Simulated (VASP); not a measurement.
Wanted: the native input for a VASP 6.6.1 run.

```
Task                   : single point
Functional             : PBEsol
Potentials or basis    : VASP PAW PBE potentials, release 64 (Ti_sv, Si)
Cutoff                 : 520 eV
k mesh                 : 14 × 14 × 14
Occupations            : gaussian, width 0.15 eV
Spin                   : no spin polarisation
Dipole correction      : no
Further INCAR settings : ALGO = Normal; EDIFF = 1e-06; NBANDS = 29
```

The structure of TiSi2 lies in POSCAR:

```
TiSi2
1.0
    0.0000000000      4.0910612953      4.2480470636
    2.3808780418      0.0000000000      4.2480470636
    2.3808780418      4.0910612953      0.0000000000
Ti Si
2 4
Direct
    0.7177342095      0.7822657905      0.7822657905
    0.4677342095      0.5322657905      0.5322657905
    0.0818933797      0.3545666754      0.0904407451
    0.4730991998      0.0904407451      0.3545666754
    0.1595592549      0.7769008002      0.1681066203
    0.8954333246      0.1681066203      0.7769008002
```

This cell differs from its parent crystal: atoms displaced along a vibrational mode.

The input as run:

INCAR

```
PREC = Accurate
ENCUT = 520
EDIFF = 1E-6
ISMEAR = 0
SIGMA = 0.15
LREAL = F
LASPH = T
NELM = 100
ALGO = Normal
ISIF = 2
LWAVE = F
LCHARG = T
GGA = PS
LELF = T
LVHAR = T
NBANDS = 29
```

KPOINTS

```
Automatic mesh
0
Gamma
  14 14 14
```

Potentials or basis: VASP PAW PBE potentials, release 64 (Ti_sv, Si).

Command:

```console
$ cat potpaw_PBE.64/Ti_sv/POTCAR potpaw_PBE.64/Si/POTCAR > POTCAR
$ mpirun -np 1 vasp_std > vasp.out
```

It gave:

- Pressure: 3.6 GPa
- Largest force: 1.190 eV/Å
- Band gap on the k mesh: zero (bands 20 and 21 overlap by 1.58 eV)

Caveat: the cell differs from its parent crystal (atoms displaced along a vibrational mode); the stress differs along the axes, from 1 to 8 GPa; the PAW data sets were made with another functional, which shifts forces and pressure a little.

Run time: 9.6 min on 1 thread of Intel(R) Xeon(R) 6975P-C (Granite Rapids), with other jobs on the host, peak memory 0.87 GiB.
